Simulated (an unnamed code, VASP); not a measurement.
Ag in VASP and in the unnamed code

INCAR

```
SYSTEM = Ag
PREC = Accurate ; ENCUT = 600
EDIFF = 1E-6 ; ISMEAR = 0
SIGMA = 0.1 ; LREAL = .False.
LASPH = .True. ; NELM = 80
ALGO = Normal ; ISIF = 3
LWAVE = .False. ; LCHARG = .False.
IBRION = 2 ; NSW = 100
EDIFFG = -0.002
```

File KPOINTS:

```
regular mesh
0
Gamma
  16 16 16
  0 0 0
```

File POSCAR:

```
Ag
1.0
    0.0000000000      2.0046159245      2.0046159245
    2.0046159245      0.0000000000      2.0046159245
    2.0046159245      2.0046159245      0.0000000000
Ag
1
Direct
    0.0000000000      0.0000000000      0.0000000000
```

Input for the unnamed code:

```yaml
crystal:
  lattice:
    - [0.0, 2.004615925, 2.004615925]
    - [2.004615925, 0.0, 2.004615925]
    - [2.004615925, 2.004615925, 0.0]
  atoms:
    - { symbol: Ag, position: [0.0, 0.0, 0.0] }
basis:
  ecutwfc: 420
kpoints:
  mp_grid: { grid: [16, 16, 16] }
hamiltonian:
  xc: lda
  pseudopotentials: { kind: paw, paw: { folder: soft_1 } }
scf:
  occupations: { method: gaussian, width: 0.1 }
output:
  forces: true
  stress: true
  eigenvalues: true
  write_density: true
  write_potential: true
  elf: true
  volumetric_format: npy
relax:
  adjacent_minimum: "off"
  f_tol: 0.002
  max_steps: 80
  cell: { stress_tol: 0.02 }
```

Alike in both runs: task relaxation of cell and atoms; functional LDA; k mesh 16 × 16 × 16; occupations gaussian, width 0.1 eV; no spin polarisation.

```csv
,VASP,unnamed code
version,VASP 6.6.1,unnamed code
potentials or method,"VASP PAW LDA potentials, release 64 (Ag), cutoff 600 eV","scalar-relativistic, plane waves, PAW"
valence electrons in the cell,11,19
```

|  | VASP | unnamed code | unnamed code less VASP |
| --- | --- | --- | --- |
| gap on the k mesh at the Fermi level, each at its own relaxed structure (eV) | none | none | - |
| relaxed volume (Å³/atom) | 16.03 | 16.02 | -0.011 |
| relaxed cell length with the largest relative difference (Å) | 2.830 | 2.830 | -0.0006 |

LDA's correlation is that of Perdew and Zunger in VASP and of Perdew and Wang (1992) in the unnamed code. A gap of «none» marks a metal or a gap that the smearing closes. VASP's potentials hold 11 valence electrons a cell and the unnamed code's 19, so a difference there can come from the potentials and not from the codes.

Run times:

- unnamed code: 1.2 s of wall time on 4 threads of an Intel Xeon 6975P-C (Granite Rapids), started by `dft run input.yaml --threads 4 --pin off --max-ram 10240MiB --backend cpu --events-out ev --progress --plain --runs-dir out`.

Each time is that of a single run on a host shared with other jobs, which can slow it. The unnamed code's time covers its whole relaxation, of 4 steps. The unnamed code was a development build. These times show the scale of the cost.
